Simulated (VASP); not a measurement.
**CaF2: single point with PBEsol**

The system is CaF2.

```
Ca F
1.0
     3.74957    0.00000    0.00000
     0.00000    3.74957    0.00000
     0.00000    0.00000    3.02289
Ca F
1 2
Direct
  0.00000 0.00000 0.50000
  0.00000 0.50000 0.00000
  0.50000 0.00000 0.00000
```

| Item | Value |
| --- | --- |
| Program | VASP 6.6.1 |
| Task | single point |
| Functional | PBEsol |
| Potentials or basis | VASP PAW PBE potentials, release 64 (Ca_sv, F) |
| Cutoff | 600 eV |
| k mesh | 5 × 5 × 6 |
| Occupations | gaussian, width 0.01 eV |
| Spin | no spin polarisation |

The pressure is -3.8 GPa and the band gap on the k mesh is 5.13 eV, indirect (least direct gap 5.63 eV).

Stress tensor (GPa, compression positive):
```
-3.68  0.00  0.00
 0.00 -3.68  0.00
 0.00  0.00 -3.91
```

Levels at points of the mesh, in eV from the valence-band top:
| k point | band 8 | band 9 | band 10 | band 11 | band 12 | band 13 | band 14 | band 15 | band 16 | band 17 |
| --- | --- | --- | --- | --- | --- | --- | --- | --- | --- | --- |
| (0.00, 0.00, 0.00) | -2.25 | -1.36 | -0.98 | -0.50 | -0.50 | 5.13 | 6.40 | 7.65 | 8.36 | 9.12 |
| (0.00, 0.00, 0.50) | -2.92 | -2.92 | -2.44 | -0.45 | -0.45 | 8.60 | 8.90 | 9.50 | 9.82 | 9.82 |

It took 17 s on 1 thread of Intel(R) Xeon(R) Platinum 8488C (Sapphire Rapids) (shared host), peak memory 0.16 GiB.

Caveat: the PAW data sets were made with another functional, which shifts forces and pressure a little. A k mesh can miss the band edges.
